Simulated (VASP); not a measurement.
# HfB2 (P6/mmm) in VASP: settings compared, part 3 of 3

VASP 6.6.1. The steps go on from the part before.

## Step 5: Relaxation of shape and atoms at fixed volume, RPBE (volume scaled by 0.98)

INCAR

```
ALGO = Normal
EDIFF = 1E-6
EDIFFG = -0.01
ENCUT = 600
GGA = RP
IBRION = 2
ISIF = 4
ISMEAR = 0
LASPH = T
LCHARG = F
LREAL = F
LWAVE = F
NELM = 100
NSW = 60
PREC = Accurate
SIGMA = 0.05
```

KPOINTS

```
k-points
0
Gamma
  8 8 8
```

POSCAR

```
HfB2
1.0
    3.1439112149      0.0000000000      0.0000000000
   -1.5719556074      2.7227069793      0.0000000000
    0.0000000000      0.0000000000      3.4773964254
Hf B
1 2
Direct
    0.0000000000      0.0000000000      0.0000000000
    0.3333333333      0.6666666667      0.5000000000
    0.6666666667      0.3333333333      0.5000000000
```

Potentials or basis: VASP PAW PBE potentials, release 64 (Hf_pv, B).

Run with:

```console
cat potpaw_PBE.64/Hf_pv/POTCAR potpaw_PBE.64/B/POTCAR > POTCAR
mpirun -np 1 vasp_std > vasp.out
```

OUTCAR:

```text
EDIFF = 1E-6
   EDIFFG = -0.01
   ENCUT = 600
   GGA = RP
   IBRION = 2
   ISIF = 4
   ISMEAR = 0
   LASPH = T
   LREAL = F
   NELM = 100
   NSW = 60
   PREC = Accurate

 ion  position               nearest neighbor table
   1  0.000  0.000  0.000-   2 2.51   3 2.51   2 2.51   3 2.51   2 2.51   2 2.51   3 2.51   3 2.51
                             3 2.51   3 2.51   2 2.51   2 2.51
   2  0.333  0.667  0.500-   3 1.82   3 1.82   3 1.82   1 2.51   1 2.51   1 2.51   1 2.51   1 2.51
                             1 2.51
   3  0.667  0.333  0.500-   2 1.82   2 1.82   2 1.82   1 2.51   1 2.51   1 2.51   1 2.51   1 2.51
                             1 2.51

  LATTYP: Found a hexagonal cell.
 ALAT       =     3.1439112149
 C/A-ratio  =     1.1060733550

  Lattice vectors:

 A1 = (   3.1439112149,   0.0000000000,   0.0000000000)
 A2 = (  -1.5719556074,   2.7227069793,   0.0000000000)
 A3 = (   0.0000000000,   0.0000000000,   3.4773964254)

Analysis of symmetry for initial positions (statically):
=====================================================================
 Subroutine PRICEL returns:
 Original cell was already a primitive cell.

 Routine SETGRP: Setting up the symmetry group for a
 hexagonal supercell.

 Subroutine GETGRP returns: Found 24 space group operations
[... 230 lines left out ...]
      6       4.8507      2.00000
      7       4.8507      2.00000
      8       4.9879      2.00000
      9      11.8038      0.00000
     10      11.8038      0.00000
     11      12.4786      0.00000
     12      12.4786      0.00000
[... 331 lines left out ...]
 k-point    24 :       0.3750    0.0000    0.2500
  band No.  band energies     occupation
      1     -23.0236      2.00000
      2     -22.9077      2.00000
      3     -22.5355      2.00000
      4      -3.0498      2.00000
      5       0.1089      2.00000
      6       3.6620      2.00000
      7       3.7904      2.00000
      8       5.0976      2.00000
      9       9.3777      0.00000
     10      11.6055      0.00000
     11      12.9278      0.00000
     12      13.7379      0.00000

 [... further k-points ...]
[... 5 lines left out ...]
  --------------------------------------------------------------------------------------
  -------------------------------------------------------------------------------------
  Total        0.8397155      0.8397155      0.8473574      0.0000000     -0.0000000      0.0000000
  in kB       45.1978083     45.1978083     45.6091368      0.0000000     -0.0000000      0.0000000
  external PRESSURE =      45.3349178 kB  Pullay stress =       0.0000000 kB

 VOLUME and BASIS-vectors are now :
 -----------------------------------------------------------------------------
  energy-cutoff  :      600.00
  volume of cell :       29.77
      direct lattice vectors                 reciprocal lattice vectors
     3.145062638  0.000000000  0.000000000     0.317958691  0.183573536 -0.000000000
    -1.572531319  2.723704141 -0.000000000    -0.000000000  0.367147072 -0.000000000
     0.000000000  0.000000000  3.474850707    -0.000000000 -0.000000000  0.287782148

 POSITION                                       TOTAL-FORCE (eV/Angst)
 -----------------------------------------------------------------------------------
      3.14506      0.00000      3.47485        -0.000000      0.000000     -0.000000
     -0.00000      1.81580      1.73743         0.000000      0.000000      0.000000
      1.57253      0.90790      1.73743        -0.000000     -0.000000     -0.000000
 -----------------------------------------------------------------------------------
    total drift:                               -0.000000      0.000000      0.000000

  FREE ENERGIE OF THE ION-ELECTRON SYSTEM (eV)
  ---------------------------------------------------
  free  energy   TOTEN  =       -25.2779418569 eV

  energy  without entropy=      -25.2772849801  energy(sigma->0) =      -25.27761342

 reached required accuracy - stopping structural energy minimisation
```

OSZICAR:

```text
N       E                     dE             d eps       ncg     rms          rms(c)
DAV:   1     0.327795434260E+02    0.32780E+02   -0.91573E+03  1200   0.142E+03
DAV:   2    -0.257407807106E+02   -0.58520E+02   -0.54383E+02  1484   0.251E+02
DAV:   3    -0.275613652277E+02   -0.18206E+01   -0.18012E+01  1580   0.340E+01
DAV:   4    -0.275748306189E+02   -0.13465E-01   -0.13443E-01  1468   0.328E+00
DAV:   5    -0.275749864786E+02   -0.15586E-03   -0.15583E-03  1572   0.277E-01    0.524E+01
DAV:   6    -0.253844801044E+02    0.21905E+01   -0.50439E+00  1432   0.147E+01    0.382E+01
DAV:   7    -0.253435188176E+02    0.40961E-01   -0.16032E+00  1508   0.880E+00    0.114E+01
DAV:   8    -0.252810981103E+02    0.62421E-01   -0.42431E-01  1404   0.458E+00    0.163E+00
DAV:   9    -0.252779393428E+02    0.31588E-02   -0.24897E-02  1412   0.127E+00    0.234E-01
DAV:  10    -0.252779208425E+02    0.18500E-04   -0.60778E-04  1452   0.221E-01    0.323E-01
DAV:  11    -0.252779235479E+02   -0.27055E-05   -0.89660E-05  1472   0.765E-02    0.152E-01
DAV:  12    -0.252779195250E+02    0.40229E-05   -0.10141E-05  1484   0.281E-02    0.169E-02
DAV:  13    -0.252779197600E+02   -0.23497E-06   -0.41020E-07   824   0.668E-03
   1 F= -.25277920E+02 E0= -.25277589E+02  d E =-.252779E+02
       N       E                     dE             d eps       ncg     rms          rms(c)
DAV:   1    -0.252779700947E+02   -0.50570E-04   -0.26102E-03  1264   0.447E-01    0.609E-02
DAV:   2    -0.252779507709E+02    0.19324E-04   -0.33461E-05  1492   0.521E-02    0.257E-02
DAV:   3    -0.252779423767E+02    0.83941E-05   -0.82560E-06  1468   0.239E-02    0.776E-03
DAV:   4    -0.252779418569E+02    0.51989E-06   -0.96616E-07  1068   0.880E-03
   2 F= -.25277942E+02 E0= -.25277613E+02  d E =-.220968E-04
```

CONTCAR:

```text
HfB2
   1.00000000000000
     3.1450626380708493    0.0000000000008073    0.0000000000000000
    -1.5725313189847074    2.7237041410147493   -0.0000000000000000
     0.0000000000000000    0.0000000000000000    3.4748507070200616
  Hf              B
     1     2
Direct
     1.0000000000000000    0.0000000000000000    1.0000000000000000
     0.3333333332999970    0.6666666667000030    0.5000000000000000
     0.6666666667000030    0.3333333332999970    0.5000000000000000

  0.00000000E+00  0.00000000E+00  0.00000000E+00
  0.00000000E+00  0.00000000E+00  0.00000000E+00
  0.00000000E+00  0.00000000E+00  0.00000000E+00
```

Run time: 13 s. Hardware: 1 thread of Intel Xeon 6975P-C (Granite Rapids), shared host; peak memory 0.17 GiB.

What came out:

| Quantity | Value |
| --- | --- |
| Free energy | -25.2779 eV |
| Energy gained by relaxing | 0.0 meV/atom |
| Ionic steps | 2 |
| Pressure after relaxing | 4.5 GPa |
| Band gap on the k mesh | zero (band 8 reaches 8.33 eV, above the bottom of band 9 at 7.77 eV) |

Final structure:
```xyz
3
Lattice="3.1451 0.0000 0.0000 -1.5725 2.7237 0.0000 0.0000 0.0000 3.4749" Properties=species:S:1:pos:R:3 pbc="T T T"
Hf    3.1451    0.0000    3.4749
B     0.0000    1.8158    1.7374
B     1.5725    0.9079    1.7374
```

Levels at points of the mesh, in eV from the Fermi level:
```
           k point  band 5  band 6  band 7  band 8  band 9  band 10  band 11  band 12
(0.00, 0.00, 0.00)   -2.97   -2.91   -2.91   -2.77    4.04     4.04     4.72     4.72
(0.50, 0.00, 0.00)   -9.12   -4.10   -3.45   -2.86    2.11     2.75     5.59     5.72
(0.00, 0.00, 0.50)   -8.36   -1.21   -1.21    0.30    0.30     1.03     1.03     2.32
(0.50, 0.00, 0.50)   -7.55   -4.98   -4.70   -2.70    3.93     4.23     6.26     7.24
```

Caveat: the PAW data sets were made with another functional, which shifts forces and pressure a little; spin-orbit coupling is left out, which moves the levels of the heavy elements.

## Step 6: Overview

```tsv
level	cell	gap on the mesh (eV)	pressure (GPa)
BLYP+D3(BJ)	relaxed from a = 3.125, b = 3.125, c = 3.498 Å, angles 90.0, 90.0, 120.0°, 3 atoms	none	-4.6
PBE	relaxed from a = 3.164, b = 3.164, c = 3.426 Å, angles 90.0, 90.0, 120.0°, 3 atoms	none	0.9
RPBE	relaxed from a = 3.143, b = 3.143, c = 3.473 Å, angles 90.0, 90.0, 120.0°, 3 atoms	none	5.0
RPBE	relaxed from a = 3.144, b = 3.144, c = 3.477 Å, angles 90.0, 90.0, 120.0°, 3 atoms	none	4.5
```

Alike in all rows: task relaxation of shape and atoms at fixed volume; potentials or basis VASP PAW PBE potentials, release 64 (Hf_pv, B); no spin polarisation; k mesh 8 × 8 × 8; cutoff (eV) 600; smearing gaussian 0.05 eV.

Caveats: spin-orbit coupling is left out, which moves the levels of the heavy elements; the PAW data sets were made with another functional, which shifts forces and pressure a little (some runs); pairwise dispersion overbinds metals, which lowers pressure and volume (some runs); the relaxation stopped at its first step, so nothing moved (some runs).

Absolute energies hang on the potentials; compare differences alone.
